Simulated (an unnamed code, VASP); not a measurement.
**TaN in VASP and in the unnamed code**

Contents of INCAR:

```
PREC = Accurate ; ENCUT = 600
EDIFF = 1E-6 ; ISMEAR = 0
SIGMA = 0.15 ; LREAL = F
LASPH = T ; NELM = 100
ALGO = Normal ; ISIF = 3
LWAVE = F ; LCHARG = F
GGA = PS ; IBRION = 2
NSW = 100 ; EDIFFG = -0.01
```

KPOINTS

```
regular mesh
0
Gamma
  14 14 14
```

POSCAR

```
TaN
1.0
    0.0337207861      2.2125964685      2.4298082438
    2.1609265913      0.0487839769      2.4147450530
    2.2217202299      2.2583269163     -0.0120096617
Ta N
1 1
Direct
    0.5076919547      0.5085522132      0.5061638170
   -0.0076919547     -0.0085522132     -0.0061638170
```

Input for the unnamed code:

```yaml
crystal:
  lattice:
    - [0.0337207861, 2.2125964685, 2.4298082438]
    - [2.1609265913, 0.0487839769, 2.414745053]
    - [2.2217202299, 2.2583269163, -0.0120096617]
  atoms:
    - { symbol: Ta, position: [0.5076919547, 0.5085522132, 0.506163817] }
    - { symbol: "N", position: [-0.0076919547, -0.0085522132, -0.006163817] }
basis:
  ecutwfc: 420
kpoints:
  mp_grid: { grid: [14, 14, 14] }
hamiltonian:
  xc: pbesol
scf:
  occupations: { method: gaussian, width: 0.15 }
output:
  forces: true
  stress: true
  eigenvalues: true
relax:
  adjacent_minimum: "off"
  f_tol: 0.01
  max_steps: 80
  cell: { stress_tol: 0.1 }
```

Change from the starting cell: all atoms moved at random, sigma 0.1 Å a component, cell strained at random, sigma 0.06; relaxed back.

Alike in both runs: task relaxation of cell and atoms; functional PBEsol; k mesh 14 × 14 × 14; occupations gaussian, width 0.15 eV; no spin polarisation.

```csv
,VASP,unnamed code
version,VASP 6.6.1,unnamed code
potentials or method,"VASP PAW PBE potentials, release 64 (Ta_pv, N)","scalar-relativistic, plane waves, PAW"
plane-wave cutoff (eV),600,420
valence electrons in the cell,16,18
```

```tsv
	VASP	unnamed code	unnamed code less VASP
gap on the k mesh at the Fermi level, each at its own relaxed structure (eV)	none	none	-
relaxed volume (Å³/atom)	10.50	10.47	-0.026
relaxed length of the cell vector where the two differ most in proportion (Å)	3.097	3.094	-0.0027
```

VASP's potentials were made for PBE, not for PBEsol. A gap of «none» marks a metal or a gap that the smearing closes. VASP's potentials hold 16 valence electrons a cell and the unnamed code's 18, so a difference there can come from the potentials and not from the codes.

Neither program's run includes spin-orbit coupling.

Time and hardware:

- unnamed code: 213 s of wall time on 2 threads of an Arm Neoverse V1, started by `dft run input.yaml --threads 2 --pin off --max-ram 5120MiB --backend cpu --events-out ev --progress --plain --runs-dir out`.

Each run was timed once on a shared host, so it is rough. The unnamed code's time covers its whole relaxation, of 8 steps. The unnamed code was a development build. These times show the scale of the cost.
